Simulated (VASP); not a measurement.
Write the native input for VASP 6.6.1 that does the following.

```
Task                   : relaxation of shape and atoms at fixed volume
Functional             : r2SCAN
Potentials or basis    : VASP PAW PBE potentials, release 64 (Hf_pv, Si)
Cutoff                 : 550 eV
k mesh                 : 10 × 10 × 10
Occupations            : gaussian, width 0.1 eV
Spin                   : no spin polarisation
Dipole correction      : no
Further INCAR settings : ALGO = Normal; EDIFF = 1e-07; IBRION = 2; EDIFFG = -0.01; NSW = 50; ISIF = 4
```

HfSi2:

```
CELL_PARAMETERS angstrom
1.79393 -7.10825 0.00000
1.79393 7.10825 0.00000
0.00000 0.00000 3.58000
ATOMIC_POSITIONS crystal
Hf 0.89493 0.10507 0.25000
Hf 0.10507 0.89493 0.75000
Si 0.55381 0.44619 0.25000
Si 0.44619 0.55381 0.75000
Si 0.25018 0.74982 0.25000
Si 0.74982 0.25018 0.75000
```

One way to write it, as run:

POSCAR

```
HfSi2
1.0
    1.7939303232     -7.1082461288      0.0000000000
    1.7939303232      7.1082461288      0.0000000000
    0.0000000000      0.0000000000      3.5800005873
Hf Si
2 4
Direct
    0.8949348553      0.1050651447      0.2500000000
    0.1050651447      0.8949348553      0.7500000000
    0.5538095587      0.4461904413      0.2500000000
    0.4461904413      0.5538095587      0.7500000000
    0.2501840808      0.7498159192      0.2500000000
    0.7498159192      0.2501840808      0.7500000000
```

INCAR.step1

```
SYSTEM = HfSi2
  ALGO = Normal
  EDIFF = 1E-5
  EDIFFG = -0.005
  ENCUT = 550
  GGA = PE
  GGA_COMPAT = .False.
  IBRION = 2
  ISIF = 3
  ISMEAR = 0
  KPAR = 4
  LASPH = .True.
  LCHARG = .False.
  LREAL = .False.
  LWAVE = .True.
  NELM = 120
  NELMIN = 4
  NSW = 100
  PREC = Accurate
  SIGMA = 0.1
```

INCAR.step2

```
SYSTEM = HfSi2
  ALGO = Normal
  EDIFF = 1E-7
  EDIFFG = -0.01
  ENCUT = 550
  GGA_COMPAT = .False.
  IBRION = 2
  ISIF = 4
  ISMEAR = 0
  ISTART = 1
  KPAR = 4
  LASPH = .True.
  LCHARG = .False.
  LMIXTAU = .True.
  LREAL = .False.
  LWAVE = .False.
  METAGGA = R2SCAN
  NELM = 120
  NELMIN = 4
  NSW = 50
  PREC = Accurate
  SIGMA = 0.1
```

KPOINTS

```
k-points
0
Gamma
  10 10 10
  0 0 0
```

Potentials or basis: VASP PAW PBE potentials, release 64 (Hf_pv, Si).

The run is started by

```sh
$ cat potpaw_PBE.64/Hf_pv/POTCAR potpaw_PBE.64/Si/POTCAR > POTCAR
$ cp INCAR.step1 INCAR
$ mpirun -np 4 vasp_std > vasp.out
$ cp INCAR.step2 INCAR
$ mpirun -np 4 vasp_std > vasp.out
```

It gave:

```json
{
 "Energy gained by relaxing": "0.4 meV/atom",
 "Ionic steps": "6",
 "Pressure after relaxing": "9.3 GPa",
 "Largest force after relaxing": "0.003 eV/Å",
 "Band gap on the k mesh": "zero (bands 18 and 19 overlap by 1.27 eV)"
}
```

Caveat: the PAW data sets were made with another functional, which shifts forces and pressure a little; spin-orbit coupling is left out, which moves the levels of the heavy elements.

Wall time 26 min on 4 MPI ranks on Intel(R) Xeon(R) 6975P-C (Granite Rapids), with other jobs on the host, peak memory 0.58 GiB a rank.
